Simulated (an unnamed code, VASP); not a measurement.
Two plane-wave programs on Ni

The input INCAR:

```
  PREC = Accurate
  ENCUT = 520
  EDIFF = 1E-6
  ISMEAR = -1
  SIGMA = 0.1
  LREAL = F
  LASPH = T
  NELM = 150
  ALGO = Normal
  ISIF = 2
  LWAVE = F
  LCHARG = T
  ISPIN = 2
  MAGMOM = 0 2
  LORBIT = 11
  LMAXMIX = 4
  GGA = PE
  LELF = T
  LVHAR = T
  NBANDS = 21
```

Contents of KPOINTS:

```
Automatic mesh
0
Gamma
  13 13 13
```

The input POSCAR:

```
Ni
1.0
    3.6150000000      1.8075000000      1.8075000000
    1.8075000000      3.6150000000      1.8075000000
    1.8075000000      1.8075000000      3.6150000000
Ni
2
Direct
    0.0000000000      0.0000000000      0.0000000000
    0.5000000000      0.5000000000      0.5000000000
```

Input for the unnamed code:

```yaml
crystal:
  lattice:
    - [3.615, 1.8075, 1.8075]
    - [1.8075, 3.615, 1.8075]
    - [1.8075, 1.8075, 3.615]
  atoms:
    - { symbol: Ni, position: [0.0, 0.0, 0.0] }
    - { symbol: Ni, position: [0.5, 0.5, 0.5], spin: 2.0 }
magnetization:
  spin_polarized: true
hamiltonian:
  xc: pbe
  pseudopotentials: { kind: paw }
basis:
  ecutwfc: 420
kpoints:
  mp_grid: { grid: [13, 13, 13] }
scf:
  occupations: { method: fermi_dirac, width: 0.1 }
  lower_state_search: "off"
output:
  forces: true
  stress: true
```

Alike in both runs: task single point; functional PBE; k mesh 13 × 13 × 13; occupations fermi-dirac, width 0.1 eV; collinear spin.

|  | VASP | unnamed code |
| --- | --- | --- |
| version | VASP 6.6.1 | unnamed code |
| potentials or method | VASP PAW PBE potentials, release 64 (Ni) | PAW, plane waves, scalar-relativistic |
| plane-wave cutoff (eV) | 520 | 420 |
| valence electrons in the cell | 20 | 36 |

|  | VASP | unnamed code | unnamed code less VASP |
| --- | --- | --- | --- |
| pressure (GPa) | -12.7 | -12.9 | -0.25 |
| traceless stress, the component that is largest in VASP (GPa) | 0.06 | 0.06 | +0.004 |
| net moment per atom (μB) | 0.64 | 0.65 | +0.012 |
| size of the moment on the site where the two differ most (μB) | 0.65 | 0.69 | +0.035 |

Site moments also hang on the region over which each program counts them. VASP's potentials hold 20 valence electrons a cell and the unnamed code's 36, so a difference there can come from the potentials and not from the codes.

Time and hardware:

- unnamed code: 13 s of wall time on 2 threads of an Arm Neoverse V2, started by `dft run input.yaml --threads 2 --pin off --max-ram 5120MiB --backend cpu --events-out ev --progress --plain --runs-dir out`.

Each time is that of a single run on a shared host, so it is rough. A run may also have computed things that aren't shown. The unnamed code was a development build.
